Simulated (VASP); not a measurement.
Runs of VASP 6.6.1 on Ni. The structure is that of space group P6/mmm (No. 191), or close to it. The cells are those of the table. 

```csv
cell,k mesh,gap on the mesh (eV),pressure (GPa)
"a = 3.767, b = 3.767, c = 2.265 Å, angles 90.0, 90.0, 120.0°, 3 atoms",10 × 10 × 15,none,38.2
"a = 3.823, b = 3.823, c = 2.299 Å, angles 90.0, 90.0, 120.0°, 3 atoms",10 × 10 × 15,none,22.3
"a = 3.931, b = 3.931, c = 2.364 Å, angles 90.0, 90.0, 120.0°, 3 atoms",9 × 9 × 13,none,0.0
"a = 4.082, b = 4.082, c = 2.455 Å, angles 90.0, 90.0, 120.0°, 3 atoms",10 × 10 × 15,none,-18.8
"a = 3.931, b = 3.931, c = 2.364 Å, angles 90.0, 90.0, 120.0°, 3 atoms",12 × 12 × 17,none,0.0
"a = 3.982, b = 3.982, c = 2.395 Å, angles 90.0, 90.0, 120.0°, 3 atoms",10 × 10 × 15,none,(b)
"a = 4.033, b = 4.033, c = 2.425 Å, angles 90.0, 90.0, 120.0°, 3 atoms",10 × 10 × 15,none,-14.0
"a = 3.878, b = 3.878, c = 2.332 Å, angles 90.0, 90.0, 120.0°, 3 atoms",10 × 10 × 15,none,(a)
"a = 3.931, b = 3.931, c = 2.364 Å, angles 90.0, 90.0, 120.0°, 3 atoms",10 × 10 × 15,none,0.0
```

Alike in all rows: task single point; level PBEsol; potentials or basis VASP PAW PBE potentials, release 64 (Ni); no spin polarisation; cutoff (eV) 520; smearing fermi-dirac 0.1 eV.

**Question.** Estimate the missing entries.

**Answer.** (a) 9.9; (b) -7.8.

Caveats: the PAW data sets were made with another functional, which shifts forces and pressure a little; the run has no spin polarisation.

A gap of «none» marks levels without a gap at the run's occupations.

Time and hardware: 9 timed runs behind this (PBEsol single point; inputs of 3 atoms) needed 47 s to 1.7 min of wall time each (median 66 s), on one MPI rank of Intel Xeon Platinum 8259CL (Skylake/Cascade Lake). Launch command: `mpirun -np 1 vasp_std > vasp.out`. The hosts were shared with other jobs, which can slow a run.
